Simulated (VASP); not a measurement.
Here is a VASP 6.6.1 calculation.

The input INCAR:

```
SYSTEM = Te
ALGO = Normal ; EDIFF = 1E-6
ENCUT = 520 ; GGA = PS
ISIF = 2 ; ISMEAR = 0
LASPH = .True. ; LCHARG = .False.
LREAL = .False. ; LWAVE = .False.
NBANDS = 16 ; NELM = 100
PREC = Accurate ; SIGMA = 0.1
```

File KPOINTS:

```
k-points
0
Gamma
  12 12 8
  0 0 0
```

POSCAR

```
Te
1.0
    4.2515942340      0.0000000000      0.0000000000
   -2.1257971170      3.6819886132      0.0000000000
    0.0000000000      0.0000000000      5.9560814920
Te
3
Direct
    0.2894118929      0.0000000000      0.3333333333
    0.0000000000      0.2894118929      0.6666666667
    0.7105881071      0.7105881071      0.0000000000
```

Potentials or basis: VASP PAW PBE potentials, release 64 (Te).

Command:

```sh
$ cat potpaw_PBE.64/Te/POTCAR > POTCAR
$ mpirun -np 1 vasp_std > vasp.out
```

Question: What does it give for the pressure?

Answer: 1.2 GPa.

Question: What does it give for the largest force?

Answer: 0.017 eV/Å.

Forces on the atoms (eV/Å):
```
Te   0.017  0.000  0.000
Te  -0.009  0.015  0.000
Te  -0.009 -0.015  0.000
```

Caveat: the PAW data sets were made with another functional, which shifts forces and pressure a little.

The PBEsol single point behind this (3 atoms in its input) took 55 s (wall time) on one MPI rank of Intel Xeon 6975P-C (Granite Rapids). The host was shared, so the time is rough.
